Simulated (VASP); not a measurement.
# FeSi2 (P4/mmm) in VASP: notebook

Runs on FeSi2. Level: PBEsol. Tasks: relaxation of shape and atoms at fixed volume, relaxation of cell and atoms.

Everything below comes from runs of VASP 6.6.1. Logs are shortened: lines on timing, memory, paths and dates and some standing lists are left out, and cuts for length are marked.

## Step 1: The cell of the first run

The structure is tetragonal, space group P4/mmm (No. 123). Conventional cell: a = 2.661 Å, b = 2.661 Å, c = 5.071 Å, α = 90.00°, β = 90.00°, γ = 90.00°. Within 3.1 Å of Fe (site symmetry 4/mmm) lie 8 Si at 2.33 Å and 4 Fe at 2.66 Å. Si (site symmetry 4mm) has 6 Si at 2.32 to 2.75 Å and 4 Fe at 2.33 Å within 3.1 Å.

## Step 2: Relaxation of shape and atoms at fixed volume, PBEsol (11.97 Å³/atom)

The input, INCAR:

```
SYSTEM = FeSi2
PREC = Accurate
ENCUT = 600
EDIFF = 1E-6
ISMEAR = -1
SIGMA = 0.15
LREAL = .False.
LASPH = .True.
NELM = 100
ALGO = Normal
ISIF = 4
LWAVE = .False.
LCHARG = .False.
GGA = PS
IBRION = 2
NSW = 80
EDIFFG = -0.001
```

The input, KPOINTS:

```
regular mesh
0
Gamma
  16 16 8
  0 0 0
```

The input, POSCAR:

```
FeSi2
1.0
    2.6613993950      0.0000000000      0.0000000000
    0.0000000000      2.6613993950      0.0000000000
    0.0000000000      0.0000000000      5.0705068026
Fe Si
1 2
Direct
    0.0000000000      0.0000000000      0.0000000000
    0.5000000000      0.5000000000      0.2716124498
    0.5000000000      0.5000000000      0.7283875502
```

Potentials or basis: VASP PAW PBE potentials, release 64 (Fe, Si).

Started as:

```
cat potpaw_PBE.64/Fe/POTCAR potpaw_PBE.64/Si/POTCAR > POTCAR
mpirun -np 1 vasp_std > vasp.out
```

OUTCAR:

```text
SYSTEM = FeSi2
   PREC = Accurate
   ENCUT = 600
   EDIFF = 1E-6
   ISMEAR = -1
   LREAL = .False.
   LASPH = .True.
   NELM = 100
   ISIF = 4
   GGA = PS
   IBRION = 2
   NSW = 80
   EDIFFG = -0.001

 ion  position               nearest neighbor table
   1  0.000  0.000  0.000-   2 2.33   3 2.33   2 2.33   3 2.33   2 2.33   3 2.33   2 2.33   3 2.33

   2  0.500  0.500  0.272-   3 2.32   1 2.33   1 2.33   1 2.33   1 2.33   3 2.75
   3  0.500  0.500  0.728-   2 2.32   1 2.33   1 2.33   1 2.33   1 2.33   2 2.75

  LATTYP: Found a simple tetragonal cell.
 ALAT       =     2.6613993950
 C/A-ratio  =     1.9052032597

  Lattice vectors:

 A1 = (   2.6613993950,   0.0000000000,   0.0000000000)
 A2 = (   0.0000000000,   2.6613993950,   0.0000000000)
 A3 = (   0.0000000000,   0.0000000000,   5.0705068026)

Analysis of symmetry for initial positions (statically):
=====================================================================
 Subroutine PRICEL returns:
 Original cell was already a primitive cell.

 Routine SETGRP: Setting up the symmetry group for a
 simple tetragonal supercell.

 Subroutine GETGRP returns: Found 16 space group operations
 (whereof 16 operations were pure point group operations)
 out of a pool of 16 trial point group operations.

The static configuration has the point symmetry D_4h.

Analysis of symmetry for dynamics (positions and initial velocities):
=====================================================================
 Subroutine PRICEL returns:
 Original cell was already a primitive cell.

 Routine SETGRP: Setting up the symmetry group for a
 simple tetragonal supercell.

 Subroutine GETGRP returns: Found 16 space group operations
 (whereof 16 operations were pure point group operations)
 out of a pool of 16 trial point group operations.

The dynamic configuration has the point symmetry D_4h.

 Subroutine INISYM returns: Found 16 space group operations
 (whereof 16 operations are pure point group operations),
 and found     1 'primitive' translations

----------------------------------------------------------------------------------------

                                     Primitive cell

  volume of cell :      35.9146

  direct lattice vectors                    reciprocal lattice vectors
     2.661399395  0.000000000  0.000000000     0.375742176  0.000000000  0.000000000
     0.000000000  2.661399395  0.000000000     0.000000000  0.375742176  0.000000000
     0.000000000  0.000000000  5.070506803     0.000000000  0.000000000  0.197218945

[... 107 lines left out ...]
  Fermi-wavevector in a.u.,A,eV,Ry     =   1.250329  2.362779 21.270298  1.563323
  Thomas-Fermi vector in A             =   2.384328
   LORBIT       =      0    0 simple, 1 ext, 2 COOP (PROOUT), +10 PAW based schemes
   GGA     = PS    functional components
   LHFCALC =     F    Hartree Fock is set to
   AEXX    =    0.0000 exact exchange contribution
   IVDW    =     0    specifies the selected vdW correction
   LEPSILON=     F    determine dielectric tensor
   LRPA    =     F    only Hartree local field effects (RPA)
 conjugate gradient relaxation of ions
 non-spin polarized calculation
  energy-cutoff  :      600.00
  volume of cell :       35.91
 maximum number of plane-waves:      1224
 NGX is ok and might be reduce to    24
   NGX = 11   NGY = 11   NGZ = 21

--------------------------------------- Ionic step        1  -------------------------------------------

 number of electron      15.9999998 magnetization

 Free energy of the ion-electron system (eV)
  ---------------------------------------------------
  ext. energy  EPLUGINS =         0.00000000
  ---------------------------------------------------
  free energy    TOTEN  =       -21.97973926 eV

  energy without entropy =      -21.90050763  energy(sigma->0) =      -21.94012345

------------------------ aborting loop because EDIFF is reached ----------------------------------------

  FORCE on cell =-STRESS in cart. coord.  units (eV):
  Direction    XX          YY          ZZ          XY          YZ          ZX
  --------------------------------------------------------------------------------------
  -------------------------------------------------------------------------------------
  Total        1.0038451      1.0038451      1.1904812      0.0000000      0.0000000      0.0000000
  in kB       44.7822375     44.7822375     53.1082095      0.0000000      0.0000000      0.0000000
  external PRESSURE =      47.5575615 kB  Pullay stress =       0.0000000 kB
[... 135 lines left out ...]
--------------------------------------- Ionic step        5  -------------------------------------------

 number of electron      15.9999998 magnetization

 Free energy of the ion-electron system (eV)
  ---------------------------------------------------
  ext. energy  EPLUGINS =         0.00000000
  ---------------------------------------------------
  free energy    TOTEN  =       -21.98041834 eV

  energy without entropy =      -21.90199932  energy(sigma->0) =      -21.94120883

 E-fermi :  10.2262     XC(G=0): -12.2103

 val. band max:       10.2248678769   @ k =   0.4375   0.3750   0.0000
 cond. band min:      10.2351678910   @ k =   0.5000   0.4375   0.3750
 fundamental gap:      0.0103000140
 Fermi energy:        10.2261931963

 k-point     1 :       0.0000    0.0000    0.0000
  band No.  band energies     occupation
      1      -3.8908      2.00000
      2       0.9953      2.00000
      3       2.1230      2.00000
      4       6.5901      2.00000
      5       8.5579      1.99997
      6       8.7566      1.99989
      7       8.7566      1.99989
      8       9.6748      1.95061
      9      15.0181      0.00000
     10      15.0181      0.00000
     11      16.9177      0.00000
     12      17.4525      0.00000
[... 331 lines left out ...]
 k-point    24 :       0.5000    0.1250    0.0000
  band No.  band energies     occupation
      1       0.4799      2.00000
      2       2.4579      2.00000
      3       3.4491      2.00000
      4       5.6670      2.00000
      5       6.2494      2.00000
      6       7.2831      2.00000
      7       8.3217      1.99999
      8       9.4981      1.98453
      9      10.3892      0.50454
     10      11.8845      0.00003
     11      12.6847      0.00000
     12      15.7110      0.00000

 [... further k-points ...]

------------------------ aborting loop because EDIFF is reached ----------------------------------------

  FORCE on cell =-STRESS in cart. coord.  units (eV):
  Direction    XX          YY          ZZ          XY          YZ          ZX
  --------------------------------------------------------------------------------------
  -------------------------------------------------------------------------------------
  Total        1.0144671      1.0144671      1.0128287      0.0000000      0.0000000     -0.0000000
  in kB       45.2560941     45.2560941     45.1830024      0.0000000      0.0000000     -0.0000000
  external PRESSURE =      45.2317302 kB  Pullay stress =       0.0000000 kB
[... 18 lines left out ...]
  FREE ENERGIE OF THE ION-ELECTRON SYSTEM (eV)
  ---------------------------------------------------
  free  energy   TOTEN  =       -21.9804183397 eV

  energy  without entropy=      -21.9019993222  energy(sigma->0) =      -21.94120883

 reached required accuracy - stopping structural energy minimisation
```

Wall time 7.1 min (1 thread of Intel Xeon 8259CL, shared host); peak memory 0.27 GiB.

What came out:

- Free energy: -21.9804 eV
- Energy gained by relaxing: 0.2 meV/atom
- Ionic steps: 5
- Pressure after relaxing: 4.5 GPa
- Band gap on the k mesh: zero (bands 8 and 9 overlap by 0.42 eV)

Step by step:
| step | energy change (eV) | largest force (eV/Å) | pressure (GPa) | volume (Å³) |
| --- | --- | --- | --- | --- |
| 1 | 0.0000 | 0.1152 | 4.76 | 35.91 |
| 2 | -0.0006 | 0.0516 | 4.49 | 35.91 |
| 3 | -0.0006 | 0.0159 | 4.52 | 35.91 |
| 4 | -0.0007 | 0.0081 | 4.47 | 35.91 |
| 5 | -0.0007 | 0.0001 | 4.52 | 35.91 |

Final structure:
```cif
data_structure
_symmetry_space_group_name_H-M 'P 1'
_symmetry_Int_Tables_number 1
_cell_length_a 2.6584
_cell_length_b 2.6584
_cell_length_c 5.0819
_cell_angle_alpha 90.000
_cell_angle_beta 90.000
_cell_angle_gamma 90.000
_cell_volume 35.91
loop_
_atom_site_label
_atom_site_type_symbol
_atom_site_fract_x
_atom_site_fract_y
_atom_site_fract_z
_atom_site_occupancy
Fe1 Fe 0.00000 0.00000 0.00000 1
Si1 Si 0.50000 0.50000 0.27242 1
Si2 Si 0.50000 0.50000 0.72758 1
```

Levels at points of the mesh, in eV from the Fermi level:
```csv
k point,band 4,band 5,band 6,band 7,band 8,band 9,band 10,band 11,band 12
"(0.00, 0.00, 0.00)",-3.64,-1.67,-1.47,-1.47,-0.55,4.79,4.79,6.69,7.23
"(0.50, 0.00, 0.00)",-4.48,-3.83,-3.24,-2.04,-1.05,0.17,1.64,2.38,8.04
"(0.50, 0.50, 0.00)",-4.46,-4.46,-3.21,-2.29,0.28,0.78,2.69,3.01,3.01
"(0.00, 0.00, 0.50)",-3.62,-2.38,-1.52,-1.52,-0.55,2.66,6.00,6.00,6.41
"(0.50, 0.00, 0.50)",-6.38,-3.21,-2.46,-2.03,-1.06,0.72,2.52,4.94,5.09
"(0.50, 0.50, 0.50)",-4.44,-3.25,-3.25,-1.80,0.28,0.39,0.39,1.11,3.14
```

Caveat: the PAW data sets were made with another functional, which shifts forces and pressure a little; the run has no spin polarisation. Spin polarisation is off, so any magnetic state and its effect on volume and gap are missing.

## Step 3: Relaxation of cell and atoms, PBEsol

This run uses another cell than the first one, of 12.19 Å³/atom.

The input, INCAR:

```
SYSTEM = FeSi2
ALGO     = Normal         ! electronic algorithm
EDIFF    = 1E-7           ! SCF threshold, eV
EDIFFG   = -0.001         ! ionic threshold
ENCUT    = 600            ! plane-wave cutoff, eV
GGA      = PS             ! functional
IBRION   = 2              ! ionic algorithm
ISIF     = 3              ! what is computed and relaxed
ISMEAR   = -1             ! smearing method
LASPH    = .True.         ! aspherical terms in the spheres
LCHARG   = .False.        ! write CHGCAR
LREAL    = .False.        ! projectors in reciprocal space
LWAVE    = .False.        ! write WAVECAR
NELM     = 100            ! most SCF steps
NSW      = 80             ! ionic steps
PREC     = Accurate       ! precision mode
SIGMA    = 0.15           ! smearing width, eV
```

The input, KPOINTS:

```
k-points
0
Gamma
  16 16 8
  0 0 0
```

The input, POSCAR:

```
FeSi2
1.0
    2.6762815761      0.0000000000      0.0000000000
    0.0000000000      2.6762815761      0.0000000000
    0.0000000000      0.0000000000      5.1063623108
Fe Si
1 2
Direct
    0.0000000000      0.0000000000      0.0000000000
    0.5000000000      0.5000000000      0.2719321960
    0.5000000000      0.5000000000      0.7280678040
```

Potentials or basis: VASP PAW PBE potentials, release 64 (Fe, Si).

Started as:

```
cat potpaw_PBE.64/Fe/POTCAR potpaw_PBE.64/Si/POTCAR > POTCAR
mpirun -np 1 vasp_std > vasp.out
```

Run time: 16 min. Hardware: 1 thread of Intel Xeon 8259CL, shared host; peak memory 0.28 GiB.

It converged, with:

```
Free energy                           : -21.9917 eV
Relaxed volume                        : 12.24 Å³/atom
Relaxed cell                          : a = 2.681 Å, b = 2.681 Å, c = 5.109 Å, α = 90.00°, β = 90.00°, γ = 90.00°
Space group after relaxing (to 0.1 Å) : P4/mmm (No. 123)
Energy gained by relaxing             : 0.1 meV/atom
Ionic steps                           : 20
Pressure after relaxing               : 0.0 GPa
Band gap on the k mesh                : zero (bands 8 and 9 overlap by 0.37 eV)
```

The path:
```
step  energy change (eV)  largest force (eV/Å)  pressure (GPa)  volume (Å³)
   1              0.0000                0.0137            0.74        36.57
   2              0.0001                0.0353           -0.85        36.87
   3             -0.0003                0.0241           -0.02        36.72
   4             -0.0003                0.0243           -0.04        36.72
   5             -0.0004                0.0036           -0.01        36.72
   6             -0.0004                0.0029           -0.02        36.72
   7             -0.0004                0.0025           -0.04        36.72
   8             -0.0004                0.0000            0.07        36.71
   9             -0.0004                0.0017            0.02        36.72
  10             -0.0004                0.0017            0.02        36.72
  11             -0.0004                0.0023           -0.08        36.72
  12             -0.0004                0.0014            0.09        36.72
  13             -0.0004                0.0021           -0.03        36.72
  14             -0.0004                0.0017            0.04        36.72
  15             -0.0004                0.0020           -0.05        36.73
  16             -0.0004                0.0009            0.00        36.72
  17             -0.0004                0.0010           -0.06        36.72
  18             -0.0004                0.0006            0.04        36.72
  19             -0.0004                0.0009           -0.03        36.72
  20             -0.0004                0.0008            0.00        36.72
```

Final structure:
```yaml
crystal:
  lattice:
    - [2.68115, 0.00000, 0.00000]
    - [0.00000, 2.68115, 0.00000]
    - [0.00000, 0.00000, 5.10862]
  atoms:
    - { symbol: Fe, position: [0.00000, 0.00000, 0.00000] }
    - { symbol: Si, position: [0.50000, 0.50000, 0.27167] }
    - { symbol: Si, position: [0.50000, 0.50000, 0.72833] }
```

Levels at points of the mesh, in eV from the Fermi level:
| k point | band 4 | band 5 | band 6 | band 7 | band 8 | band 9 | band 10 | band 11 | band 12 |
| --- | --- | --- | --- | --- | --- | --- | --- | --- | --- |
| (0.00, 0.00, 0.00) | -3.54 | -1.59 | -1.44 | -1.44 | -0.56 | 4.64 | 4.64 | 6.65 | 7.20 |
| (0.50, 0.00, 0.00) | -4.42 | -3.75 | -3.14 | -2.01 | -1.03 | 0.18 | 1.56 | 2.36 | 8.01 |
| (0.50, 0.50, 0.00) | -4.40 | -4.40 | -3.22 | -2.20 | 0.24 | 0.58 | 2.66 | 3.03 | 3.03 |
| (0.00, 0.00, 0.50) | -3.52 | -2.30 | -1.49 | -1.49 | -0.56 | 2.60 | 5.81 | 5.81 | 6.42 |
| (0.50, 0.00, 0.50) | -6.23 | -3.12 | -2.38 | -2.01 | -1.04 | 0.67 | 2.47 | 4.97 | 4.98 |
| (0.50, 0.50, 0.50) | -4.49 | -3.23 | -3.23 | -1.73 | 0.24 | 0.43 | 0.43 | 1.19 | 2.95 |

Caveat: the PAW data sets were made with another functional, which shifts forces and pressure a little; the run has no spin polarisation.
